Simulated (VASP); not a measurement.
Wanted: the native input for a VASP 6.6.1 run.

```yaml
Task: single point
Functional: PBE0
Potentials_or_basis: VASP PAW PBE potentials, release 64 (Si, O)
Cutoff: 520 eV
k_mesh: 6 × 6 × 2
Occupations: gaussian, width 0.01 eV
Spin: no spin polarisation
Dipole_correction: no
Grid_for_exact_exchange_PRECFOCK: Fast
Further_INCAR_settings: ALGO = Normal; EDIFF = 1e-06; NBANDS = 25
Share_of_exact_exchange: 0.25
```

The system is SiO2.

```xyz
6
Lattice="2.8254 0.0000 0.0000 0.0000 2.8254 0.0000 0.0000 0.0000 8.1889" Properties=species:S:1:pos:R:3 pbc="T T T"
Si    1.4127    1.4127    4.0944
Si    0.0000    0.0000    0.0000
O     0.0000    1.4127    4.9301
O     1.4127    0.0000    7.3533
O     1.4127    0.0000    3.2588
O     0.0000    1.4127    0.8356
```

One way to write it, as run:

POSCAR

```
SiO2
1.0
    2.8254082387      0.0000000000      0.0000000000
    0.0000000000      2.8254082387      0.0000000000
    0.0000000000      0.0000000000      8.1888873168
Si O
2 4
Direct
    0.5000000000      0.5000000000      0.5000000000
    0.0000000000      0.0000000000      0.0000000000
    0.0000000000      0.5000000000      0.6020425943
    0.5000000000      0.0000000000      0.8979574057
    0.5000000000      0.0000000000      0.3979574057
    0.0000000000      0.5000000000      0.1020425943
```

INCAR.step1

```
PREC = Accurate ; ENCUT = 520
EDIFF = 1E-5 ; ISMEAR = 0
SIGMA = 0.01 ; LREAL = False
LASPH = True ; NELM = 80
ALGO = Normal ; ISIF = 2
LWAVE = True ; LCHARG = False
NBANDS = 25 ; GGA = PE
KPAR = 2
```

INCAR.step2

```
PREC = Accurate ; ENCUT = 520
EDIFF = 1E-6 ; ISMEAR = 0
SIGMA = 0.01 ; LREAL = False
LASPH = True ; NELM = 80
ALGO = Normal ; ISIF = 2
LWAVE = False ; LCHARG = False
GGA = PE ; LHFCALC = True
AEXX = 0.25 ; PRECFOCK = Fast
NBANDS = 25 ; ISTART = 1
KPAR = 2
```

KPOINTS

```
regular mesh
0
Gamma
  6 6 2
```

Potentials or basis: VASP PAW PBE potentials, release 64 (Si, O).

Run with:

```bash
$ cat potpaw_PBE.64/Si/POTCAR potpaw_PBE.64/O/POTCAR > POTCAR
$ cp INCAR.step1 INCAR
$ mpirun -np 2 vasp_std > vasp.out
$ cp INCAR.step2 INCAR
$ mpirun -np 2 vasp_std > vasp.out
```

Results of the run:

```
Pressure               : 0.0 GPa
Largest force          : 0.133 eV/Å
Band gap on the k mesh : 7.93 eV (least direct gap 8.25 eV)
```

Caveat: the PAW data sets were made with another functional, which shifts forces and pressure a little.

It took 9.9 min on 2 MPI ranks on Intel(R) Xeon(R) Platinum 8275CL CPU @ 3.00GHz (Skylake/Cascade Lake), on a shared host, peak memory 0.2 GiB a rank.
